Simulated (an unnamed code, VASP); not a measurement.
## One calculation of Si, two programs

```
Si
1.0
     0.00000    2.75144    2.74806
     2.60289    0.00000    2.74806
     2.60289    2.75144    0.00000
Si
2
Direct
  0.50000 0.50000 0.50000
  0.75000 0.75000 0.75000
```

Change from the starting cell: strain +e along x and -e along y -0.0275, strain +e along z and -e/2 along x and y +0.0175.

Alike in both runs: task single point; functional LDA; k mesh 12 × 12 × 12; occupations gaussian, width 0.05 eV; no spin polarisation.

|  | VASP | unnamed code |
| --- | --- | --- |
| version | VASP 6.6.1 | unnamed code |
| potentials or method | VASP PAW LDA potentials, release 64 (Si), cutoff 520 eV | scalar-relativistic, plane waves, PAW |
| valence electrons in the cell | 8 | 8 |

The unnamed code gave:

- gap on the k mesh at the Fermi level (eV): none
- pressure (GPa): 0.0
- traceless stress, the component that is largest in VASP (GPa): 3.15

Q: What did VASP give for the same quantities?

A: gap on the k mesh at the Fermi level (eV): none; pressure (GPa): 0.1; traceless stress, the component that is largest in VASP (GPa): 3.15.

LDA's correlation is that of Perdew and Zunger in VASP and of Perdew and Wang (1992) in the unnamed code. A gap of «none» marks a metal or a gap that the smearing closes.

Run times:

- unnamed code: 2 s of wall time on 1 thread of an AMD EPYC 9R45 (Zen 5), started by `dft run input.yaml --threads 1 --pin off --max-ram 2048MiB --backend cpu --events-out ev --progress --plain --runs-dir out`.

Each time is that of a single run on a host shared with other jobs, which can slow it. A run may also have computed things that aren't shown. The unnamed code was a development build.
